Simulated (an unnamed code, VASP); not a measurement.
## Ge in VASP and in the unnamed code

```xyz
2
Lattice="4.1490 0.0000 0.0000 -2.0745 3.5931 0.0000 0.0000 0.0000 28.0000" Properties=species:S:1:pos:R:3 pbc="T T T"
Ge    0.0000    2.3954   14.3570
Ge    2.0745    1.1977   13.6430
```

Alike in both runs: task single point; functional LDA; k mesh 12 × 12 × 1; occupations gaussian, width 0.1 eV; no spin polarisation.

|  | VASP | unnamed code |
| --- | --- | --- |
| version | VASP 6.6.1 | unnamed code |
| potentials or method | VASP PAW LDA potentials, release 64 (Ge_d), cutoff 520 eV | scalar-relativistic, plane waves, PAW |
| valence electrons in the cell | 28 | 28 |

The unnamed code gave:

```
gap on the k mesh at the Fermi level (eV) : none
rms of the force components (eV/Å)        : 0.288
```

**Question.** Estimate VASP's values.

**Answer.** gap on the k mesh at the Fermi level (eV): none; rms of the force components (eV/Å): 0.281.

LDA's correlation is that of Perdew and Zunger in VASP and of Perdew and Wang (1992) in the unnamed code. Atom by atom the forces differ by 0.006 eV/Å (rms over components). A gap of «none» marks a metal or a gap that the smearing closes.

Run times:

|  | VASP | unnamed code |
| --- | --- | --- |
| wall time | not given | 7 s |
| run on | 1 core | 1 thread |
| processor | Intel Xeon 6975P-C | Arm Neoverse V2 |
| launch command | `mpirun -np 1 vasp_std > vasp.out` | `dft run input.yaml --threads 1 --pin off --max-ram 3072MiB --backend cpu --events-out ev --progress --plain --runs-dir out` |

Each run was timed once on a shared host, so it is rough. A time includes anything else that the run computed. The unnamed code was a development build.
